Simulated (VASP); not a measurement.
# PaSb (Pm-3m) in VASP: a series of runs, part 2 of 2

VASP 6.6.1.

## 6. Single point, PBEsol, collinear spin

This run uses another cell than the first one, of 32.17 Å³/atom.

Input file INCAR:

```
PREC     = Accurate       # precision mode
ENCUT    = 520            # plane-wave cutoff, eV
EDIFF    = 1E-7           # SCF threshold, eV
ISMEAR   = 0              # smearing method
SIGMA    = 0.05           # smearing width, eV
LREAL    = False          # projectors in reciprocal space
LASPH    = True           # aspherical terms in the spheres
NELM     = 150            # most SCF steps
ALGO     = Normal         # electronic algorithm
ISIF     = 2              # what is computed and relaxed
LWAVE    = False          # write WAVECAR
LCHARG   = False          # write CHGCAR
ISPIN    = 2              # spin polarisation
MAGMOM   = 2 0            # initial moments
LORBIT   = 11             # projections on sites
LMAXMIX  = 6              # l up to which the mixer works
GGA      = PS             # functional
NBANDS   = 20             # bands
```

Input file KPOINTS:

```
Automatic mesh
0
Gamma
  6 6 6
```

Input file POSCAR:

```
PaSb
1.0
    4.0070648480      0.0000000000      0.0000000000
    0.0000000000      4.0070648480      0.0000000000
    0.0000000000      0.0000000000      4.0070648480
Pa Sb
1 1
Direct
    0.0000000000      0.0000000000      0.0000000000
    0.5000000000      0.5000000000      0.5000000000
```

Potentials or basis: VASP PAW PBE potentials, release 64 (Pa, Sb).

The run is started by

```console
$ cat potpaw_PBE.64/Pa/POTCAR potpaw_PBE.64/Sb/POTCAR > POTCAR
$ mpirun -np 1 vasp_std > vasp.out
```

OUTCAR:

```text
PREC = Accurate
   ENCUT = 520
   EDIFF = 1E-7
   ISMEAR = 0
   LREAL = False
   LASPH = True
   NELM = 150
   ISIF = 2
   ISPIN = 2
   LORBIT = 11
   GGA = PS

 ion  position               nearest neighbor table
   1  0.000  0.000  0.000-   2 3.47   2 3.47   2 3.47   2 3.47   2 3.47   2 3.47   2 3.47   2 3.47

   2  0.500  0.500  0.500-   1 3.47   1 3.47   1 3.47   1 3.47   1 3.47   1 3.47   1 3.47   1 3.47

  LATTYP: Found a simple cubic cell.
 ALAT       =     4.0070648480

  Lattice vectors:

[... 1129 lines left out ...]

 VOLUME and BASIS-vectors are now :
 -----------------------------------------------------------------------------
  energy-cutoff  :      520.00
  volume of cell :       64.34
      direct lattice vectors                 reciprocal lattice vectors
     4.007064848  0.000000000  0.000000000     0.249559226  0.000000000  0.000000000
     0.000000000  4.007064848  0.000000000     0.000000000  0.249559226  0.000000000
     0.000000000  0.000000000  4.007064848     0.000000000  0.000000000  0.249559226

 POSITION                                       TOTAL-FORCE (eV/Angst)
 -----------------------------------------------------------------------------------
      0.00000      0.00000      0.00000         0.000000      0.000000      0.000000
      2.00353      2.00353      2.00353         0.000000      0.000000      0.000000
 -----------------------------------------------------------------------------------
    total drift:                                0.000000     -0.000000     -0.000000

  FREE ENERGIE OF THE ION-ELECTRON SYSTEM (eV)
  ---------------------------------------------------
  free  energy   TOTEN  =       -14.8184780637 eV

  energy  without entropy=      -14.8092716859  energy(sigma->0) =      -14.81387487

 total charge

# of ion       s       p       d       f       tot
--------------------------------------------------
    1        2.139   5.809   0.990   1.354  10.291
    2        1.125   1.281   0.021   0.000   2.427
--------------------------------------------------
tot          3.264   7.090   1.011   1.354  12.718

 magnetization (x)

# of ion       s       p       d       f       tot
--------------------------------------------------
    1        0.031   0.024   0.307   0.927   1.289
    2       -0.007  -0.059   0.006   0.000  -0.061
--------------------------------------------------
tot          0.024  -0.035   0.312   0.927   1.228
```

OSZICAR:

```text
N       E                     dE             d eps       ncg     rms          rms(c)
DAV:   1     0.139696730245E+03    0.13970E+03   -0.67216E+03  1600   0.826E+02
DAV:   2     0.280293038421E+01   -0.13689E+03   -0.12907E+03  1784   0.194E+02
DAV:   3    -0.133146345022E+02   -0.16118E+02   -0.15597E+02  1876   0.720E+01
DAV:   4    -0.147050840182E+02   -0.13904E+01   -0.13782E+01  2716   0.197E+01
DAV:   5    -0.147176827644E+02   -0.12599E-01   -0.12578E-01  2060   0.183E+00    0.205E+01
DAV:   6    -0.148416425094E+02   -0.12396E+00   -0.73596E-01  2108   0.497E+00    0.129E+01
DAV:   7    -0.149738822755E+02   -0.13224E+00   -0.88882E-01  2300   0.558E+00    0.709E+00
DAV:   8    -0.148127952486E+02    0.16109E+00   -0.62439E-01  2168   0.508E+00    0.129E+00
DAV:   9    -0.148183180443E+02   -0.55228E-02   -0.27117E-02  2228   0.112E+00    0.223E-01
DAV:  10    -0.148184761853E+02   -0.15814E-03   -0.28954E-03  2784   0.236E-01    0.164E-01
DAV:  11    -0.148184816623E+02   -0.54770E-05   -0.20112E-04  2100   0.827E-02    0.664E-02
DAV:  12    -0.148184750628E+02    0.65995E-05   -0.85337E-05  2476   0.541E-02    0.265E-02
DAV:  13    -0.148184806040E+02   -0.55412E-05   -0.28364E-05  2304   0.268E-02    0.196E-02
DAV:  14    -0.148184781002E+02    0.25038E-05   -0.47998E-06  2376   0.116E-02    0.406E-03
DAV:  15    -0.148184780637E+02    0.36444E-07   -0.63538E-07  2292   0.438E-03
   1 F= -.14818478E+02 E0= -.14813875E+02  d E =-.920638E-02  mag=     1.6606
```

stdout:

```text
POSCAR found type information on POSCAR PaSb
 POSCAR found :  2 types and       2 ions
 scaLAPACK will be used
 -----------------------------------------------------------------------------
|                                                                             |
|                                                                             |
|     You enforced a specific xc type in the INCAR file but a different       |
|     I HOPE YOU KNOW WHAT YOU ARE DOING!                                     |
|                                                                             |
 -----------------------------------------------------------------------------

 LDA part: xc-table for (Slater+PW92), standard interpolation
 POSCAR, INCAR and KPOINTS ok, starting setup
 FFT: planning ... GRIDC
 FFT: planning ... GRID_SOFT
 FFT: planning ... GRID
 WAVECAR not read
 entering main loop
```

Wall time 53 s (1 thread of Intel Xeon Platinum 8488C (Sapphire Rapids), shared host); peak memory 0.22 GiB.

What came out:

```
Free energy                                           : -14.8185 eV
Pressure                                              : -14.4 GPa
Net moment                                            : 1.66 μB per cell
Site moments                                          : Pa +1.29; Sb -0.06 μB
Valence electrons inside the program's atomic spheres : Pa 10.29; Sb 2.43
```

Levels at points of the mesh, in eV from the Fermi level:
Spin up:
```tsv
k point	band 8	band 9	band 10	band 11	band 12	band 13
(0.00, 0.00, 0.00)	-0.69	-0.69	-0.69	0.28	0.28	0.28
(0.50, 0.00, 0.00)	-1.13	-0.83	-0.11	0.01	0.26	0.26
(0.50, 0.50, 0.00)	-1.55	-0.59	0.07	0.07	0.61	0.66
(0.50, 0.50, 0.50)	-3.86	0.15	0.15	0.15	0.63	0.63
```
Spin down:
```tsv
k point	band 4	band 5	band 6	band 7	band 8	band 9	band 10	band 11	band 12	band 13
(0.00, 0.00, 0.00)	-18.42	-10.02	-0.63	-0.63	-0.34	-0.34	-0.34	0.77	0.77	0.77
(0.50, 0.00, 0.00)	-18.38	-8.63	-4.65	-0.97	-0.97	0.14	0.35	0.83	0.86	0.86
(0.50, 0.50, 0.00)	-18.34	-8.73	-2.35	-2.35	-0.74	-0.29	0.88	0.88	1.15	1.15
(0.50, 0.50, 0.50)	-18.70	-7.82	-3.71	-3.71	-3.71	0.98	0.98	0.98	1.12	1.12
```

Caveat: the cell stands under tension; the PAW data sets were made with another functional, which shifts forces and pressure a little; spin-orbit coupling is left out, which moves the levels of the heavy elements.

## 7. Single point, PBEsol, collinear spin (27.58 Å³/atom)

This run uses another cell than the first one, of 27.58 Å³/atom.

Input file INCAR:

```
SYSTEM = PaSb
PREC = Accurate ; ENCUT = 520
EDIFF = 1E-7 ; ISMEAR = 0
SIGMA = 0.05 ; LREAL = .False.
LASPH = .True. ; NELM = 150
ALGO = Fast ; ISIF = 2
LWAVE = .False. ; LCHARG = .False.
ISPIN = 2 ; MAGMOM = 0.05 0
LORBIT = 11 ; LMAXMIX = 6
GGA = PS ; NBANDS = 20
```

Input file KPOINTS:

```
Automatic mesh
0
Gamma
  6 6 6
  0 0 0
```

Input file POSCAR:

```
PaSb
1.0
    3.8067116056      0.0000000000      0.0000000000
    0.0000000000      3.8067116056      0.0000000000
    0.0000000000      0.0000000000      3.8067116056
Pa Sb
1 1
Direct
    0.0000000000      0.0000000000      0.0000000000
    0.5000000000      0.5000000000      0.5000000000
```

The run is started by

```console
$ cat potpaw_PBE.64/Pa/POTCAR potpaw_PBE.64/Sb/POTCAR > POTCAR
$ mpirun -np 1 vasp_std > vasp.out
```

Wall time 1.7 min (1 thread of Intel Xeon Platinum 8488C (Sapphire Rapids), shared host); peak memory 0.2 GiB.

The run converged. Its results:

```yaml
Free_energy: -15.5548 eV
Pressure: -10.1 GPa
Band_gap_on_the_k_mesh: zero (filled and empty bands overlap)
Net_moment: 0.00 μB per cell
Valence_electrons_inside_the_program's_atomic_spheres: Pa 10.46; Sb 2.49
```

Levels at points of the mesh, in eV from the Fermi level:
Spin up:
```
           k point  band 5  band 6  band 7  band 8  band 9  band 10  band 11  band 12  band 13  band 14
(0.00, 0.00, 0.00)  -10.72   -1.49   -1.49   -0.62   -0.62    -0.62     0.34     0.34     0.34     0.63
(0.50, 0.00, 0.00)   -8.71   -5.40   -1.25   -1.25   -0.68    -0.19     0.23     0.42     0.42     0.51
(0.50, 0.50, 0.00)   -9.13   -2.58   -2.58   -1.32   -0.65     0.31     0.31     0.88     0.88     0.89
(0.50, 0.50, 0.50)   -7.83   -4.47   -4.47   -4.47    0.41     0.41     0.41     0.81     0.81     0.81
```
Spin down:
| k point | band 5 | band 6 | band 7 | band 8 | band 9 | band 10 | band 11 | band 12 | band 13 | band 14 |
| --- | --- | --- | --- | --- | --- | --- | --- | --- | --- | --- |
| (0.00, 0.00, 0.00) | -10.72 | -1.49 | -1.49 | -0.62 | -0.62 | -0.62 | 0.34 | 0.34 | 0.34 | 0.63 |
| (0.50, 0.00, 0.00) | -8.71 | -5.40 | -1.25 | -1.25 | -0.68 | -0.19 | 0.23 | 0.42 | 0.42 | 0.51 |
| (0.50, 0.50, 0.00) | -9.13 | -2.58 | -2.58 | -1.32 | -0.65 | 0.31 | 0.31 | 0.88 | 0.88 | 0.89 |
| (0.50, 0.50, 0.50) | -7.83 | -4.47 | -4.47 | -4.47 | 0.41 | 0.41 | 0.41 | 0.81 | 0.81 | 0.81 |

Caveat: the cell stands under tension; the PAW data sets were made with another functional, which shifts forces and pressure a little; spin-orbit coupling is left out, which moves the levels of the heavy elements.

## 8. The runs side by side

| cell | k mesh | gap on the mesh (eV) | pressure (GPa) | moment (μB) |
| --- | --- | --- | --- | --- |
| a = 3.665 Å, 2 atoms | 8 × 8 × 8 | none | 0.0 | 0.00 |
| a = 3.867 Å, 2 atoms | 8 × 8 × 8 | none | -11.8 | 0.93 |
| a = 3.641 Å, 2 atoms | 8 × 8 × 8 | none | 2.4 | 0.00 |
| a = 4.007 Å, 2 atoms | 6 × 6 × 6 | none | -14.4 | 1.66 |
| a = 3.807 Å, 2 atoms | 6 × 6 × 6 | none | -10.1 | 0.00 |

Alike in all rows: task single point; level PBEsol; potentials or basis VASP PAW PBE potentials, release 64 (Pa, Sb); spin collinear; cutoff (eV) 520; smearing gaussian 0.05 eV.

Caveats: the PAW data sets were made with another functional, which shifts forces and pressure a little; spin-orbit coupling is left out, which moves the levels of the heavy elements; the cell stands under tension (at least some runs).

Absolute energies hang on the potentials; compare differences alone.
